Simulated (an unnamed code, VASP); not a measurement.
# In4PN3 in VASP and in the unnamed code

The input INCAR:

```
  PREC = Accurate
  ENCUT = 520
  EDIFF = 1E-6
  ISMEAR = -1
  SIGMA = 0.02
  LREAL = F
  LASPH = T
  NELM = 100
  ALGO = Normal
  ISIF = 2
  LWAVE = F
  LCHARG = F
  GGA = PE
  NBANDS = 46
```

KPOINTS

```
regular mesh
0
Gamma
  6 6 6
```

Contents of POSCAR:

```
In4PN3
1.0
   -2.6235693631      2.6235693631      5.1525368868
    2.6235693631     -2.6235693631      5.1525368868
    2.6235693631      2.6235693631     -5.1525368868
N In P
3 4 1
Direct
    0.2500000000      0.7500000000      0.5000000000
    0.5000000000      0.5000000000      0.0000000000
    0.7500000000      0.2500000000      0.5000000000
    0.8598010645      0.4104652162      0.0000000000
    0.1401989355      0.1401989355      0.5506641517
    0.4104652162      0.8598010645      0.0000000000
    0.5895347838      0.5895347838      0.4493358483
    0.0000000000      0.0000000000      0.0000000000
```

Input for the unnamed code:

```yaml
crystal:
  lattice:
    - [-2.6235693631, 2.6235693631, 5.1525368868]
    - [2.6235693631, -2.6235693631, 5.1525368868]
    - [2.6235693631, 2.6235693631, -5.1525368868]
  atoms:
    - { symbol: "N", position: [0.25, 0.75, 0.5] }
    - { symbol: In, position: [0.8598010645, 0.4104652162, 0.0] }
    - { symbol: "N", position: [0.5, 0.5, 0.0] }
    - { symbol: In, position: [0.1401989355, 0.1401989355, 0.5506641517] }
    - { symbol: "N", position: [0.75, 0.25, 0.5] }
    - { symbol: In, position: [0.4104652162, 0.8598010645, 0.0] }
    - { symbol: P, position: [0.0, 0.0, 0.0] }
    - { symbol: In, position: [0.5895347838, 0.5895347838, 0.4493358483] }
kpoints:
  mp_grid: { grid: [6, 6, 6] }
hamiltonian:
  xc: pbe
scf:
  occupations: { method: fermi_dirac, width: 0.02 }
  n_extra_bands: 6
output:
  forces: true
  stress: true
  eigenvalues: true
```

Alike in both runs: task single point; functional PBE; k mesh 6 × 6 × 6; occupations fermi-dirac, width 0.02 eV; no spin polarisation.

|  | VASP | unnamed code |
| --- | --- | --- |
| version | VASP 6.6.1 | unnamed code |
| potentials or method | VASP PAW PBE potentials, release 64 (N, In_d, P) | plane waves, PAW |
| plane-wave cutoff (eV) | 520 | 420 |
| valence electrons in the cell | 72 | 72 |

|  | VASP | unnamed code | unnamed code less VASP |
| --- | --- | --- | --- |
| pressure (GPa) | 3.4 | 3.3 | -0.10 |
| rms of the force components (eV/Å) | 0.006 | 0.014 | +0.0077 |

With one functional, cell and mesh, what is left measures potentials, basis and numerics.

Time and hardware:

|  | VASP | unnamed code |
| --- | --- | --- |
| wall time | not given | 7.1 s |
| run on | 1 core | 2 threads |
| processor | Intel Xeon 8259CL | Arm Neoverse V2 |
| launch command | `mpirun -np 1 vasp_std > vasp.out` | `dft run input.yaml --threads 2 --pin off --max-ram 3686MiB --backend cpu --events-out ev --progress --plain --runs-dir out` |

Each run was timed once on a host shared with other jobs, which can slow it. A run may also have computed things that aren't shown. The unnamed code was a development build. These times show the scale of the cost.
